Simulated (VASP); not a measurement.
# MgO in VASP: single point with PBE

Aim: the single point of MgO with PBE.

All numbers are computed with VASP 6.6.1; they aren't measurements. Logs are shortened: lines on timing, memory, paths and dates and some standing lists are left out, and cuts for length are marked.

## 1. The cell of the first run

The cell holds a slab with vacuum, 8 atoms: a = 3.008 Å, b = 3.008 Å, c = 27.284 Å, α = 90.00°, β = 90.00°, γ = 90.00°.

## 2. Single point, PBE

File INCAR:

```
SYSTEM = MgO
PREC = Accurate
ENCUT = 520
EDIFF = 1E-6
ISMEAR = 0
SIGMA = 0.05
LREAL = .False.
LASPH = .True.
NELM = 120
ALGO = Normal
ISIF = 2
LWAVE = .False.
LCHARG = .False.
LDIPOL = .True.
IDIPOL = 3
DIPOL = 0.5 0.5 0.322
GGA = PE
NBANDS = 26
GGA_COMPAT = .False.
NELMDL = -8
```

File KPOINTS:

```
regular mesh
0
Gamma
  12 12 1
  0 0 0
```

File POSCAR:

```
MgO
1.0
    3.0083412143      0.0000000000      0.0000000000
    0.0000000000      3.0083412143      0.0000000000
    0.0000000000      0.0000000000     27.2835553594
Mg O
4 4
Direct
    0.0000000000      0.0000000000      0.2054424356
    0.5000000000      0.5000000000      0.2823332918
    1.0000000000      1.0000000000      0.3606335603
    0.5000000000      0.5000000000      0.4377853164
    0.5000000000      0.5000000000      0.2036386164
    0.0000000000      1.0000000000      0.2826664302
    0.5000000000      0.5000000000      0.3603600154
    0.0000000000      1.0000000000      0.4392240565
```

Potentials or basis: VASP PAW PBE potentials, release 64 (Mg, O).

Started as:

```sh
$ cat potpaw_PBE.64/Mg/POTCAR potpaw_PBE.64/O/POTCAR > POTCAR
$ mpirun -np 1 vasp_std > vasp.out
```

OUTCAR:

```text
SYSTEM = MgO
   PREC = Accurate
   ENCUT = 520
   EDIFF = 1E-6
   ISMEAR = 0
   LREAL = .False.
   LASPH = .True.
   NELM = 120
   ISIF = 2
   GGA = PE
   NELMDL = -8

 ion  position               nearest neighbor table
   1  0.000  0.000  0.205-   6 2.11   5 2.13   5 2.13   5 2.13   5 2.13   2 2.99   2 2.99   2 2.99
                             2 2.99
   2  0.500  0.500  0.282-   6 2.13   6 2.13   6 2.13   6 2.13   7 2.13   5 2.15   1 2.99   1 2.99
                             1 2.99   1 2.99   3 3.01   3 3.01   3 3.01   3 3.01
   3  0.000  0.000  0.361-   6 2.13   7 2.13   7 2.13   7 2.13   7 2.13   8 2.14   4 2.99   4 2.99
                             4 2.99   4 2.99   2 3.01   2 3.01   2 3.01   2 3.01
   4  0.500  0.500  0.438-   7 2.11   8 2.13   8 2.13   8 2.13   8 2.13   3 2.99   3 2.99   3 2.99
                             3 2.99
   5  0.500  0.500  0.204-   1 2.13   1 2.13   1 2.13   1 2.13   2 2.15
   6  0.000  0.000  0.283-   1 2.11   3 2.13   2 2.13   2 2.13   2 2.13   2 2.13
   7  0.500  0.500  0.360-   4 2.11   3 2.13   3 2.13   3 2.13   3 2.13   2 2.13
   8  0.000  0.000  0.439-   4 2.13   4 2.13   4 2.13   4 2.13   3 2.14

  LATTYP: Found a simple tetragonal cell.
 ALAT       =     3.0083412143
 C/A-ratio  =     9.0693021223

  Lattice vectors:

 A1 = (   3.0083412143,   0.0000000000,   0.0000000000)
 A2 = (   0.0000000000,   3.0083412143,   0.0000000000)
 A3 = (   0.0000000000,   0.0000000000,  27.2835553594)

Analysis of symmetry for initial positions (statically):
=====================================================================
 Subroutine PRICEL returns:
 Original cell was already a primitive cell.

 Routine SETGRP: Setting up the symmetry group for a
 simple tetragonal supercell.

 Subroutine GETGRP returns: Found  8 space group operations
 (whereof  8 operations were pure point group operations)
 out of a pool of 16 trial point group operations.

The static configuration has the point symmetry C_4v.

Analysis of symmetry for dynamics (positions and initial velocities):
=====================================================================
 Subroutine PRICEL returns:
 Original cell was already a primitive cell.

 Routine SETGRP: Setting up the symmetry group for a
 simple tetragonal supercell.

 Subroutine GETGRP returns: Found  8 space group operations
 (whereof  8 operations were pure point group operations)
 out of a pool of 16 trial point group operations.

The dynamic configuration has the point symmetry C_4v.

 Subroutine INISYM returns: Found  8 space group operations
 (whereof  8 operations are pure point group operations),
 and found     1 'primitive' translations

----------------------------------------------------------------------------------------

                                     Primitive cell

  volume of cell :     246.9194

  direct lattice vectors                    reciprocal lattice vectors
     3.008341214  0.000000000  0.000000000     0.332409101  0.000000000  0.000000000
     0.000000000  3.008341214  0.000000000     0.000000000  0.332409101  0.000000000
     0.000000000  0.000000000 27.283555359     0.000000000  0.000000000  0.036652115

  length of vectors
     3.008341214  3.008341214 27.283555359     0.332409101  0.332409101  0.036652115

  position of ions in fractional coordinates (direct lattice)
     0.000000000  0.000000000  0.205442436
     0.500000000  0.500000000  0.282333292
     0.000000000  0.000000000  0.360633560
     0.500000000  0.500000000  0.437785316
     0.500000000  0.500000000  0.203638616
     0.000000000  0.000000000  0.282666430
     0.500000000  0.500000000  0.360360015
     0.000000000  0.000000000  0.439224057

  ion indices of the primitive-cell ions
   primitive index   ion index
                 1           1
                 2           2
                 3           3
                 4           4
                 5           5
                 6           6
                 7           7
                 8           8

----------------------------------------------------------------------------------------

 KPOINTS: regular mesh

Automatic generation of k-mesh.
 Grid dimensions read from file:
 generate k-points for:   12   12    1

 Generating k-lattice:

  Cartesian coordinates                     Fractional coordinates (reciprocal lattice)
     0.027700758  0.000000000  0.000000000     0.083333333  0.000000000  0.000000000
     0.000000000  0.027700758  0.000000000     0.000000000  0.083333333  0.000000000
     0.000000000  0.000000000  0.036652115     0.000000000  0.000000000  1.000000000

  Length of vectors
     0.027700758  0.027700758  0.036652115

  Shift w.r.t. Gamma in fractional coordinates (k-lattice)
     0.000000000  0.000000000  0.000000000

 Subroutine IBZKPT returns following result:
 ===========================================

 Found     28 irreducible k-points:

 Following reciprocal coordinates:
            Coordinates               Weight
  0.000000  0.000000  0.000000      1.000000
  0.083333  0.000000  0.000000      4.000000
  0.166667  0.000000  0.000000      4.000000
  0.250000  0.000000  0.000000      4.000000
  0.333333  0.000000  0.000000      4.000000
  0.416667  0.000000  0.000000      4.000000
[... 16 lines left out ...]
  0.333333  0.333333  0.000000      4.000000
  0.416667  0.333333  0.000000      8.000000
 [... further k-points ...]
   k-points           NKPTS =     28   k-points in BZ     NKDIM =     28   number of bands    NBANDS=     26
   number of dos      NEDOS =    301   number of ions     NIONS =      8
   total plane-waves  NPLWV = 120960
   dimension x,y,z NGX =    24 NGY =   24 NGZ =  210
   dimension x,y,z NGXF=    48 NGYF=   48 NGZF=  420
   ions per type =               4   4
   NGX,Y,Z   is equivalent  to a cutoff of  13.26, 13.26, 12.80 a.u.
   NGXF,Y,Z  is equivalent  to a cutoff of  26.53, 26.53, 25.59 a.u.
 SYSTEM =  MgO
   PREC   = accura    normal or accurate (medium, high low for compatibility)
   ISTART =      0    job   : 0-new  1-cont  2-samecut
   ICHARG =      2    charge: 1-file 2-atom 10-const
   ISPIN  =      1    spin polarized calculation?
   LNONCOLLINEAR =      F non collinear calculations
   LSORBIT =      F    spin-orbit coupling
   LASPH  =      T    aspherical Exc in radial PAW
   ENCUT  =  520.0 eV  38.22 Ry    6.18 a.u.   5.59  5.59 50.73*2*pi/ulx,y,z
   NELM   =    120;   NELMIN=  2; NELMDL= -8     # of ELM steps
   EDIFF  = 0.1E-05   stopping-criterion for ELM
   LREAL  =      F    real-space projection
   EDIFFG = 0.1E-04   stopping-criterion for IOM
   NSW    =      0    number of steps for IOM
   IBRION =     -1    ionic relax: 0-MD 1-quasi-New 2-CG
   NFREE  =      0    steps in history (QN), initial steepest desc. (CG)
   ISIF   =      2    stress and relaxation
   ISYM   =      2    0-nonsym 1-usesym 2-fastsym
   POTIM  = 0.5000    time-step for ionic-motion
   TEBEG  =    0.0;   TEEND  =   0.0 temperature during run
   PSTRESS=    0.0 pullay stress
   NELECT =      32.0000    total number of electrons
   NUPDOWN=      -1.0000    fix difference up-down
   EMIN   =  10.00;   EMAX   =-10.00  energy-range for DOS
   EFERMI =   0.00;   METHOD = LEGACY
   ISMEAR =     0;   SIGMA  =   0.05  broadening in eV -4-tet -1-fermi 0-gaus
   EFERMI_NEDOS =   21; number of points for ismear=-14 and -15
   IALGO  =     38    algorithm
   IMIX   =      4    mixing-type and parameters
     AMIX     =   0.40;   BMIX     =  1.00
     AMIX_MAG =   1.60;   BMIX_MAG =  1.00
  volume/ion in A,a.u.               =      30.86       208.29
  Fermi-wavevector in a.u.,A,eV,Ry     =   0.828463  1.565568  9.338371  0.686351
  Thomas-Fermi vector in A             =   1.940843
   LORBIT       =      0    0 simple, 1 ext, 2 COOP (PROOUT), +10 PAW based schemes
   GGA     = PE    functional components
   LHFCALC =     F    Hartree Fock is set to
   AEXX    =    0.0000 exact exchange contribution
   IVDW    =     0    specifies the selected vdW correction
   LEPSILON=     F    determine dielectric tensor
   LRPA    =     F    only Hartree local field effects (RPA)
 non-spin polarized calculation
 Gauss-broadening in eV      SIGMA  =   0.05
  energy-cutoff  :      520.00
  volume of cell :      246.92
 maximum number of plane-waves:      6694
 NGX is ok and might be reduce to    24
   NGX = 11   NGY = 11   NGZ =101

 number of electron      31.9999998 magnetization

 dipolmoment           0.000000      0.000000     -0.004299 electrons x Angstroem

 Free energy of the ion-electron system (eV)
  ---------------------------------------------------
  ext. energy  EPLUGINS =         0.00000000
  ---------------------------------------------------
  free energy    TOTEN  =       -46.62415667 eV

  energy without entropy =      -46.62415667  energy(sigma->0) =      -46.62415667

 E-fermi :  -2.3447     XC(G=0):  -3.9867

 val. band max:       -2.6441950668   @ k =   0.0000   0.0000   0.0000
 cond. band min:       0.8296230540   @ k =   0.0000   0.0000   0.0000
 fundamental gap:      3.4738181208
 Fermi energy:        -2.3447045205

 k-point     1 :       0.0000    0.0000    0.0000
  band No.  band energies     occupation
      1     -19.5419      2.00000
      2     -18.9964      2.00000
      3     -18.4280      2.00000
      4     -18.2406      2.00000
      5      -6.2269      2.00000
      6      -5.2237      2.00000
[... 18 lines left out ...]
     25       5.4183      0.00000
     26       6.5076      0.00000

 k-point     2 :       0.0833    0.0000    0.0000
  band No.  band energies     occupation
      1     -19.4983      2.00000
      2     -18.9622      2.00000
      3     -18.4032      2.00000
      4     -18.2268      2.00000
      5      -6.1885      2.00000
      6      -5.2645      2.00000
[... 18 lines left out ...]
     25       5.5159      0.00000
     26       6.6191      0.00000

 k-point     3 :       0.1667    0.0000    0.0000
  band No.  band energies     occupation
      1     -19.3734      2.00000
      2     -18.8666      2.00000
      3     -18.3351      2.00000
      4     -18.1914      2.00000
      5      -6.1048      2.00000
      6      -5.4554      2.00000
[... 18 lines left out ...]
     25       5.7438      0.00000
     26       6.8426      0.00000

 k-point     4 :       0.2500    0.0000    0.0000
  band No.  band energies     occupation
      1     -19.1849      2.00000
      2     -18.7324      2.00000
      3     -18.2434      2.00000
      4     -18.1494      2.00000
      5      -6.1160      2.00000
      6      -5.8529      2.00000
[... 18 lines left out ...]
     25       6.1108      0.00000
     26       7.1988      0.00000
[... 496 lines left out ...]
      1     -18.4460      2.00000
      2     -18.4318      2.00000
      3     -17.9582      2.00000
      4     -17.9190      2.00000
      5      -6.3179      2.00000
      6      -6.3115      2.00000
[... 18 lines left out ...]
     25       7.7134      0.00000
     26       7.7480      0.00000

 k-point    23 :       0.3333    0.3333    0.0000
  band No.  band energies     occupation
      1     -18.5783      2.00000
      2     -18.3680      2.00000
      3     -17.9511      2.00000
      4     -17.9140      2.00000
      5      -5.9661      2.00000
      6      -5.8310      2.00000
[... 18 lines left out ...]
     25       7.6449      0.00000
     26       7.6895      0.00000

 k-point    24 :       0.4167    0.3333    0.0000
  band No.  band energies     occupation
      1     -18.4494      2.00000
      2     -18.3347      2.00000
      3     -17.9004      2.00000
      4     -17.8614      2.00000
      5      -6.1401      2.00000
      6      -6.0971      2.00000
[... 18 lines left out ...]
     25       7.6063      0.00000
     26       7.8784      0.00000

 [... further k-points ...]

------------------------ aborting loop because EDIFF is reached ----------------------------------------

 vacuum level on the upper side and lower side of the slab       (xc-potential included)        -0.282        -0.198

  FORCE on cell =-STRESS in cart. coord.  units (eV):
  Direction    XX          YY          ZZ          XY          YZ          ZX
  --------------------------------------------------------------------------------------
  -------------------------------------------------------------------------------------
  Total       -4.1200860     -4.1200860     -0.2906735      0.0000000      0.0000000      0.0000000
  in kB      -26.7338627    -26.7338627     -1.8860832      0.0000000      0.0000000      0.0000000
  external PRESSURE =     -18.4512696 kB  Pullay stress =       0.0000000 kB

 VOLUME and BASIS-vectors are now :
 -----------------------------------------------------------------------------
  energy-cutoff  :      520.00
  volume of cell :      246.92
      direct lattice vectors                 reciprocal lattice vectors
     3.008341214  0.000000000  0.000000000     0.332409101  0.000000000  0.000000000
     0.000000000  3.008341214  0.000000000     0.000000000  0.332409101  0.000000000
     0.000000000  0.000000000 27.283555359     0.000000000  0.000000000  0.036652115

 POSITION                                       TOTAL-FORCE (eV/Angst)
 -----------------------------------------------------------------------------------
      0.00000      0.00000      5.60520        -0.000000     -0.000000      0.029007
      1.50417      1.50417      7.70306        -0.000000     -0.000000      0.004198
      0.00000      0.00000      9.83937        -0.000000     -0.000000      0.004479
      1.50417      1.50417     11.94434        -0.000000     -0.000000     -0.124941
      1.50417      1.50417      5.55599        -0.000000      0.000000     -0.003172
      0.00000      0.00000      7.71215         0.000000     -0.000000      0.002905
      1.50417      1.50417      9.83190        -0.000000     -0.000000     -0.000645
      0.00000      0.00000     11.98359        -0.000000      0.000000      0.088168
 -----------------------------------------------------------------------------------
    total drift:                                0.000000     -0.000000     -0.000027

  FREE ENERGIE OF THE ION-ELECTRON SYSTEM (eV)
  ---------------------------------------------------
  free  energy   TOTEN  =       -46.6241566745 eV

  energy  without entropy=      -46.6241566745  energy(sigma->0) =      -46.62415667

 vacuum level on the upper side and lower side of the slab         2.305         2.391
```

Wall time 4.4 min (1 thread of Intel Xeon (Emerald Rapids), shared host); peak memory 0.43 GiB.

What came out:

- Free energy: -46.6242 eV
- Largest force: 0.125 eV/Å
- Band gap on the k mesh: 3.47 eV

Forces in eV/Å, atoms in the order of the input:
```
Mg   0.000  0.000  0.029
Mg   0.000  0.000  0.004
Mg   0.000  0.000  0.004
Mg   0.000  0.000 -0.125
O    0.000  0.000 -0.003
O    0.000  0.000  0.003
O    0.000  0.000 -0.001
O    0.000  0.000  0.088
```
